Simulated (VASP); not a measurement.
# Tl: relaxation of cell and atoms with LDA

Crystal: Tl.

```
CELL_PARAMETERS angstrom
3.05876 0.00000 0.00000
0.00000 3.05876 0.00000
0.00000 0.00000 3.05876
ATOMIC_POSITIONS crystal
Tl 0.00000 0.00000 0.00000
```

This isn't the form of Tl at room conditions, which is hcp.

```json
{
  "Program": "VASP 6.6.1",
  "Task": "relaxation of cell and atoms",
  "Functional": "LDA",
  "Potentials or basis": "VASP PAW LDA potentials, release 64 (Tl_d)",
  "Cutoff": "600 eV",
  "k mesh": "13 × 13 × 13",
  "Occupations": "fermi-dirac, width 0.05 eV",
  "Spin": "no spin polarisation",
  "Target pressure": "1.2 GPa",
  "Dipole correction": "no",
  "Further INCAR settings": "ALGO = Normal; EDIFF = 1e-07; IBRION = 2; EDIFFG = -0.005; NSW = 32; ISIF = 3"
}
```

```json
{
 "Relaxed volume": "28.71 Å³/atom",
 "Relaxed cell": "a = 3.062 Å, b = 3.062 Å, c = 3.062 Å, α = 90.00°, β = 90.00°, γ = 90.00°",
 "Space group after relaxing (to 0.1 Å)": "Pm-3m (No. 221)",
 "Energy change on relaxing (the run minimises the enthalpy)": "-0.7 meV/atom",
 "Ionic steps": "2",
 "Pressure after relaxing": "1.2 GPa",
 "Band gap on the k mesh": "zero (an odd number of electrons rules out a gap without spin polarisation)"
}
```

Step by step:
```tsv
step	energy change (eV)	largest force (eV/Å)	pressure (GPa)	volume (Å³)
1	0.0000	0.0000	1.33	28.62
2	-0.0007	0.0000	1.19	28.71
```

Final structure:
```
Tl
1.0
     3.06215    0.00000    0.00000
     0.00000    3.06215    0.00000
     0.00000    0.00000    3.06215
Tl
1
Cartesian
  0.0000 0.0000 0.0000
```

Levels at points of the mesh, in eV from the Fermi level:
```csv
k point,band 4,band 5,band 6,band 7,band 8,band 9
"(0.00, 0.00, 0.00)",-11.16,-11.16,-10.38,7.22,7.22,7.22
```

Wall time 11 s on 1 thread of Intel Xeon 8481C (shared host), peak memory 0.15 GiB.

Caveat: the cell is relaxed towards a set pressure, so the run minimises the enthalpy, not the energy; spin-orbit coupling is left out, which moves the levels of the heavy elements.
